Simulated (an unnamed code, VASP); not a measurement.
## ZrO2: VASP beside the unnamed code

Contents of POSCAR:

```
ZrO2
1.0
    0.0000000000      2.6933248610      2.5005252636
    2.6933248610      0.0000000000      2.5005252636
    2.6933248610      2.6933248610      0.0000000000
Zr O
1 2
Direct
    0.0000000000      0.0000000000      0.0000000000
    0.2500000000      0.2500000000      0.2500000000
    0.7500000000      0.7500000000      0.7500000000
```

The input INCAR.step1:

```
PREC = Accurate
ENCUT = 660
ISMEAR = 0
SIGMA = 0.01
LREAL = False
LASPH = True
NELM = 120
NBANDS = 19
GGA = PE
ALGO = Normal
EDIFF = 1E-5
LWAVE = True
LCHARG = False
GGA_COMPAT = False
```

The input INCAR.step2:

```
PREC = Accurate
ENCUT = 660
EDIFF = 1E-6
ISMEAR = 0
SIGMA = 0.01
LREAL = False
LASPH = True
NELM = 120
ALGO = Normal
ISIF = 2
LWAVE = False
LCHARG = False
METAGGA = R2SCAN
LMIXTAU = True
NBANDS = 19
ISTART = 1
GGA_COMPAT = False
```

The input KPOINTS:

```
Automatic mesh
0
Gamma
  8 8 8
```

Input for the unnamed code:

```yaml
crystal:
  lattice:
    - [0.0, 2.693324861, 2.5005252636]
    - [2.693324861, 0.0, 2.5005252636]
    - [2.693324861, 2.693324861, 0.0]
  atoms:
    - { symbol: Zr, position: [0.0, 0.0, 0.0] }
    - { symbol: O, position: [0.25, 0.25, 0.25] }
    - { symbol: O, position: [0.75, 0.75, 0.75] }
kpoints:
  mp_grid: { grid: [8, 8, 8] }
  band_path:
    path:
      - [0.0, 0.0, 0.0]
      - [0.5, 0.0, 0.5]
      - [0.625, 0.25, 0.625]
      - [0.375, 0.375, 0.75]
      - [0.5, 0.5, 0.5]
      - [0.5, 0.25, 0.75]
      - [0.497396, -0.5, -0.002604]
    npoints: 1
hamiltonian:
  xc: r2scan
scf:
  occupations: { method: fixed }
  n_extra_bands: 4
output:
  forces: true
  stress: true
  eigenvalues: true
```

Change from the starting cell: epitaxial_xy strain +5.8%.

Alike in both runs: task single point; functional r2SCAN; k mesh 8 × 8 × 8; no spin polarisation.

|  | VASP | unnamed code |
| --- | --- | --- |
| version | VASP 6.6.1 | unnamed code |
| potentials or method | VASP PAW PBE potentials, release 64 (Zr_sv, O) | plane waves, PAW |
| plane-wave cutoff (eV) | 660 | 500 |
| occupations | gaussian, width 0.01 eV | fixed |
| valence electrons in the cell | 24 | 24 |

|  | VASP | unnamed code | unnamed code less VASP |
| --- | --- | --- | --- |
| gap on the k mesh at the Fermi level (eV) | 2.71 | 2.72 | +0.009 |
| pressure (GPa) | -19.9 | -19.9 | +0.02 |
| traceless stress, the component that is largest in VASP (GPa) | 19.93 | 19.95 | +0.015 |

VASP's potentials were made for PBE, not for r2SCAN.

Time and hardware:

- unnamed code: 2.1 s of wall time on 4 threads (processor not recorded), started by `dft run input.yaml --threads 4 --pin off --max-ram 3686MiB --backend cpu --events-out ev --progress --plain --runs-dir out`.

Each run was timed once on a host shared with other jobs, which can slow it. A run may also have computed things that aren't shown. The unnamed code was a development build.
